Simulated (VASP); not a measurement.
# As (Cmmm) in VASP: single point with PBEsol

Aim: the single point of As with PBEsol.

Everything below comes from runs of VASP 6.6.1. Logs are shortened: lines on timing, memory, paths and dates and some standing lists are left out, and cuts for length are marked.

**1. The cell of the first run**

Symmetry: Cmmm, No. 65, orthorhombic system. Conventional cell: a = 6.333 Å, b = 6.492 Å, c = 3.055 Å, α = 90.00°, β = 90.00°, γ = 90.00°. As (site symmetry mmm) has 2 As at 3.05 Å within 4.0 Å.

**2. Single point, PBEsol**

Contents of INCAR:

```
PREC     = Accurate       # precision mode
ENCUT    = 500            # plane-wave cutoff, eV
EDIFF    = 1E-6           # SCF threshold, eV
ISMEAR   = -1             # smearing method
SIGMA    = 0.05           # smearing width, eV
LREAL    = F              # projectors in reciprocal space
LASPH    = T              # aspherical terms in the spheres
NELM     = 120            # most SCF steps
ALGO     = Normal         # electronic algorithm
ISIF     = 2              # what is computed and relaxed
LWAVE    = F              # write WAVECAR
LCHARG   = F              # write CHGCAR
GGA      = PS             # functional
NBANDS   = 8              # bands
GGA_COMPAT= F
```

Contents of KPOINTS:

```
regular mesh
0
Gamma
  5 5 8
```

Contents of POSCAR:

```
As
1.0
    3.1662950000     -3.2459110000      0.0000000000
    3.1662950000      3.2459110000      0.0000000000
    0.0000000000      0.0000000000      3.0549150000
As
1
Direct
    0.0000000000      0.0000000000      0.0000000000
```

Potentials or basis: VASP PAW PBE potentials, release 64 (As).

Launch:

```
cat potpaw_PBE.64/As/POTCAR > POTCAR
mpirun -np 1 vasp_std > vasp.out
```

OUTCAR:

```text
PREC = Accurate
   ENCUT = 500
   EDIFF = 1E-6
   ISMEAR = -1
   LREAL = F
   LASPH = T
   NELM = 120
   ISIF = 2
   GGA = PS

 ion  position               nearest neighbor table
   1  0.000  0.000  0.000-

  LATTYP: Found a base centered orthorhombic cell.
 ALAT       =     6.3325900000
 B/A-ratio  =     1.0251448459
 C/A-ratio  =     0.4824116199

  Lattice vectors:

 A1 = (   3.1662950000,  -3.2459110000,   0.0000000000)
 A2 = (   3.1662950000,   3.2459110000,   0.0000000000)
 A3 = (   0.0000000000,   0.0000000000,   3.0549150000)

Analysis of symmetry for initial positions (statically):
=====================================================================
 Subroutine PRICEL returns:
 Original cell was already a primitive cell.

 Routine SETGRP: Setting up the symmetry group for a
 base centered orthorhombic supercell.

 Subroutine GETGRP returns: Found  8 space group operations
 (whereof  8 operations were pure point group operations)
 out of a pool of  8 trial point group operations.

The static configuration has the point symmetry D_2h.

Analysis of symmetry for dynamics (positions and initial velocities):
=====================================================================
 Subroutine PRICEL returns:
 Original cell was already a primitive cell.

 Routine SETGRP: Setting up the symmetry group for a
 base centered orthorhombic supercell.

 Subroutine GETGRP returns: Found  8 space group operations
 (whereof  8 operations were pure point group operations)
 out of a pool of  8 trial point group operations.

The dynamic configuration has the point symmetry D_2h.

 Subroutine INISYM returns: Found  8 space group operations
 (whereof  8 operations are pure point group operations),
 and found     1 'primitive' translations

----------------------------------------------------------------------------------------

                                     Primitive cell

  volume of cell :      62.7938

  direct lattice vectors                    reciprocal lattice vectors
     3.166295000 -3.245911000  0.000000000     0.157913271 -0.154039960  0.000000000
     3.166295000  3.245911000  0.000000000     0.157913271  0.154039960  0.000000000
     0.000000000  0.000000000  3.054915000     0.000000000  0.000000000  0.327341350

  length of vectors
     4.534463832  4.534463832  3.054915000     0.220601247  0.220601247  0.327341350

  position of ions in fractional coordinates (direct lattice)
     0.000000000  0.000000000  0.000000000

  ion indices of the primitive-cell ions
   primitive index   ion index
                 1           1

----------------------------------------------------------------------------------------

 KPOINTS: regular mesh

Automatic generation of k-mesh.
 Grid dimensions read from file:
 generate k-points for:    5    5    8

 Generating k-lattice:

  Cartesian coordinates                     Fractional coordinates (reciprocal lattice)
     0.031582654 -0.030807992  0.000000000     0.200000000  0.000000000  0.000000000
     0.031582654  0.030807992  0.000000000     0.000000000  0.200000000  0.000000000
     0.000000000  0.000000000  0.040917669     0.000000000  0.000000000  0.125000000

  Length of vectors
     0.044120249  0.044120249  0.040917669

  Shift w.r.t. Gamma in fractional coordinates (k-lattice)
     0.000000000  0.000000000  0.000000000

 Subroutine IBZKPT returns following result:
 ===========================================

 Found     45 irreducible k-points:

 Following reciprocal coordinates:
            Coordinates               Weight
  0.000000  0.000000  0.000000      1.000000
  0.200000 -0.000000  0.000000      4.000000
  0.400000  0.000000  0.000000      4.000000
  0.200000  0.200000  0.000000      2.000000
  0.400000  0.200000  0.000000      4.000000
 -0.400000  0.200000  0.000000      4.000000
[... 16 lines left out ...]
  0.400000  0.200000  0.250000      8.000000
 -0.400000  0.200000  0.250000      8.000000
 [... further k-points ...]
   k-points           NKPTS =     45   k-points in BZ     NKDIM =     45   number of bands    NBANDS=      8
   number of dos      NEDOS =    301   number of ions     NIONS =      1
   total plane-waves  NPLWV =  31104
   dimension x,y,z NGX =    36 NGY =   36 NGZ =   24
   dimension x,y,z NGXF=    72 NGYF=   72 NGZF=   48
   ions per type =               1
   NGX,Y,Z   is equivalent  to a cutoff of  13.20, 13.20, 13.06 a.u.
   NGXF,Y,Z  is equivalent  to a cutoff of  26.40, 26.40, 26.12 a.u.
 SYSTEM =  unknown system
   PREC   = accura    normal or accurate (medium, high low for compatibility)
   ISTART =      0    job   : 0-new  1-cont  2-samecut
   ICHARG =      2    charge: 1-file 2-atom 10-const
   ISPIN  =      1    spin polarized calculation?
   LNONCOLLINEAR =      F non collinear calculations
   LSORBIT =      F    spin-orbit coupling
   LASPH  =      T    aspherical Exc in radial PAW
   ENCUT  =  500.0 eV  36.75 Ry    6.06 a.u.   8.27  8.27  5.57*2*pi/ulx,y,z
   NELM   =    120;   NELMIN=  2; NELMDL= -5     # of ELM steps
   EDIFF  = 0.1E-05   stopping-criterion for ELM
   LREAL  =      F    real-space projection
   EDIFFG = 0.1E-04   stopping-criterion for IOM
   NSW    =      0    number of steps for IOM
   IBRION =     -1    ionic relax: 0-MD 1-quasi-New 2-CG
   NFREE  =      0    steps in history (QN), initial steepest desc. (CG)
   ISIF   =      2    stress and relaxation
   ISYM   =      2    0-nonsym 1-usesym 2-fastsym
   POTIM  = 0.5000    time-step for ionic-motion
   TEBEG  =    0.0;   TEEND  =   0.0 temperature during run
   PSTRESS=    0.0 pullay stress
   NELECT =       5.0000    total number of electrons
   NUPDOWN=      -1.0000    fix difference up-down
   EMIN   =  10.00;   EMAX   =-10.00  energy-range for DOS
   EFERMI =   0.00;   METHOD = LEGACY
   ISMEAR =    -1;   SIGMA  =   0.05  broadening in eV -4-tet -1-fermi 0-gaus
   EFERMI_NEDOS =   21; number of points for ismear=-14 and -15
   IALGO  =     38    algorithm
   IMIX   =      4    mixing-type and parameters
     AMIX     =   0.40;   BMIX     =  1.00
     AMIX_MAG =   1.60;   BMIX_MAG =  1.00
  volume/ion in A,a.u.               =      62.79       423.75
  Fermi-wavevector in a.u.,A,eV,Ry     =   0.704302  1.330938  6.749058  0.496042
  Thomas-Fermi vector in A             =   1.789507
   LORBIT       =      0    0 simple, 1 ext, 2 COOP (PROOUT), +10 PAW based schemes
   GGA     = PS    functional components
   LHFCALC =     F    Hartree Fock is set to
   AEXX    =    0.0000 exact exchange contribution
   IVDW    =     0    specifies the selected vdW correction
   LEPSILON=     F    determine dielectric tensor
   LRPA    =     F    only Hartree local field effects (RPA)
 non-spin polarized calculation
  energy-cutoff  :      500.00
  volume of cell :       62.79
 maximum number of plane-waves:      1610
 NGX is ok and might be reduce to    36

 number of electron       5.0000001 magnetization

 Free energy of the ion-electron system (eV)
  ---------------------------------------------------
  ext. energy  EPLUGINS =         0.00000000
  ---------------------------------------------------
  free energy    TOTEN  =        -2.55319937 eV

  energy without entropy =       -2.52266004  energy(sigma->0) =       -2.53792971

 E-fermi :  -1.9619     XC(G=0):  -5.9456

 val. band max:       -1.9625990189   @ k =   0.4000   0.0000   0.1250
 cond. band min:      -1.9459127849   @ k =   0.4000   0.2000   0.2500
 fundamental gap:      0.0166862340
 Fermi energy:        -1.9619030174

 k-point     1 :       0.0000    0.0000    0.0000
  band No.  band energies     occupation
      1     -12.4673      2.00000
      2      -2.2750      1.99619
      3      -2.2516      1.99393
      4       1.9734      0.00000
      5       2.1590      0.00000
      6       4.3765      0.00000
      7       8.2762      0.00000
      8       9.2346      0.00000

 k-point     2 :       0.2000   -0.0000    0.0000
  band No.  band energies     occupation
      1     -12.4315      2.00000
      2      -2.8069      2.00000
      3      -2.2158      1.98762
      4       2.1804      0.00000
      5       2.6581      0.00000
      6       4.9551      0.00000
      7       7.6978      0.00000
      8       8.3644      0.00000

 k-point     3 :       0.4000    0.0000    0.0000
  band No.  band energies     occupation
      1     -12.3716      2.00000
      2      -3.4671      2.00000
      3      -2.1361      1.94043
      4       2.2156      0.00000
      5       3.6173      0.00000
      6       5.4859      0.00000
      7       6.6746      0.00000
      8       8.5161      0.00000

 k-point     4 :       0.2000    0.2000    0.0000
  band No.  band energies     occupation
      1     -12.3960      2.00000
      2      -2.8032      2.00000
      3      -2.6829      2.00000
      4       2.2015      0.00000
      5       3.4094      0.00000
      6       5.4458      0.00000
      7       6.3231      0.00000
      8       8.4520      0.00000

 k-point     5 :       0.4000    0.2000    0.0000
  band No.  band energies     occupation
      1     -12.3376      2.00000
      2      -3.3862      2.00000
      3      -2.6226      2.00000
      4       2.2359      0.00000
      5       4.0577      0.00000
      6       5.1327      0.00000
      7       7.1774      0.00000
      8       8.6030      0.00000

 k-point     6 :      -0.4000    0.2000    0.0000
  band No.  band energies     occupation
      1     -12.3380      2.00000
      2      -3.3809      2.00000
      3      -2.6133      2.00000
      4       2.2356      0.00000
      5       4.0054      0.00000
      6       5.0586      0.00000
      7       7.2300      0.00000
      8       8.6009      0.00000

 k-point     7 :      -0.2000    0.2000    0.0000
  band No.  band energies     occupation
      1     -12.3968      2.00000
      2      -2.7841      2.00000
      3      -2.6771      2.00000
      4       2.2012      0.00000
      5       3.3428      0.00000
      6       5.4739      0.00000
      7       6.0968      0.00000
      8       8.4488      0.00000
[... 133 lines left out ...]
 k-point    20 :       0.2000   -0.0000    0.2500
  band No.  band energies     occupation
      1     -11.7124      2.00000
      2      -2.1150      1.91053
      3      -1.9051      0.48608
      4      -1.5623      0.00068
      5       3.6133      0.00000
      6       5.7473      0.00000
      7       8.3621      0.00000
      8       8.4651      0.00000

 k-point    21 :       0.4000    0.0000    0.2500
  band No.  band energies     occupation
      1     -11.6555      2.00000
      2      -2.7126      2.00000
      3      -1.8482      0.18671
      4      -1.4905      0.00016
      5       4.5506      0.00000
      6       5.6765      0.00000
      7       7.5945      0.00000
      8       8.3705      0.00000

 k-point    22 :       0.2000    0.2000    0.2500
  band No.  band energies     occupation
      1     -11.6786      2.00000
      2      -2.1141      1.90904
      3      -1.9878      1.25291
      4      -1.8542      0.20809
      5       4.2211      0.00000
      6       6.1514      0.00000
      7       7.2709      0.00000
      8       8.5091      0.00000

 k-point    23 :       0.4000    0.2000    0.2500
  band No.  band energies     occupation
      1     -11.6230      2.00000
      2      -2.6388      2.00000
      3      -1.9459      0.84145
      4      -1.7923      0.06512
      5       4.8024      0.00000
      6       5.9202      0.00000
      7       6.8638      0.00000
      8       8.8695      0.00000

 k-point    24 :      -0.4000    0.2000    0.2500
  band No.  band energies     occupation
      1     -11.6234      2.00000
      2      -2.6343      2.00000
      3      -1.9387      0.77224
      4      -1.7921      0.06479
      5       4.7638      0.00000
      6       5.8754      0.00000
      7       6.8591      0.00000
      8       8.8591      0.00000

 [... further k-points ...]

------------------------ aborting loop because EDIFF is reached ----------------------------------------

  FORCE on cell =-STRESS in cart. coord.  units (eV):
  Direction    XX          YY          ZZ          XY          YZ          ZX
  --------------------------------------------------------------------------------------
  -------------------------------------------------------------------------------------
  Total       -0.5359565     -0.5608470     -6.3535334     -0.0000000      0.0000000      0.0000000
  in kB      -13.6748630    -14.3099413   -162.1096211     -0.0000000      0.0000000      0.0000000
  external PRESSURE =     -63.3648085 kB  Pullay stress =       0.0000000 kB

 VOLUME and BASIS-vectors are now :
 -----------------------------------------------------------------------------
  energy-cutoff  :      500.00
  volume of cell :       62.79
      direct lattice vectors                 reciprocal lattice vectors
     3.166295000 -3.245911000  0.000000000     0.157913271 -0.154039960  0.000000000
     3.166295000  3.245911000  0.000000000     0.157913271  0.154039960  0.000000000
     0.000000000  0.000000000  3.054915000     0.000000000  0.000000000  0.327341350

 POSITION                                       TOTAL-FORCE (eV/Angst)
 -----------------------------------------------------------------------------------
      0.00000      0.00000      0.00000         0.000000      0.000000      0.000000
 -----------------------------------------------------------------------------------
    total drift:                                0.000000     -0.000000      0.000000

  FREE ENERGIE OF THE ION-ELECTRON SYSTEM (eV)
  ---------------------------------------------------
  free  energy   TOTEN  =        -2.5531993698 eV

  energy  without entropy=       -2.5226600418  energy(sigma->0) =       -2.53792971
```

Wall time 11 s (1 thread of Intel Xeon (Emerald Rapids), shared host); peak memory 0.17 GiB.

What came out:

| Property | Result |
| --- | --- |
| Free energy | -2.5532 eV |
| Pressure | -6.3 GPa |
| Band gap on the k mesh | zero (an odd number of electrons rules out a gap without spin polarisation) |

Stress tensor (GPa, compression positive):
```
 -1.37   0.00   0.00
  0.00  -1.43   0.00
  0.00   0.00 -16.21
```

Levels at points of the mesh, in eV from the Fermi level:
```tsv
k point	band 1	band 2	band 3	band 4	band 5	band 6	band 7	band 8
(0.00, 0.00, 0.00)	-10.51	-0.31	-0.29	3.94	4.12	6.34	10.24	11.20
(0.00, 0.00, 0.50)	-8.70	-2.89	1.25	1.27	7.61	8.23	8.44	8.49
```

Caveat: the stress differs along the axes, from -16 to -1 GPa; the PAW data sets were made with another functional, which shifts forces and pressure a little; an odd number of electrons without spin polarisation forces a metal; a magnetic or distorted state may lie lower.
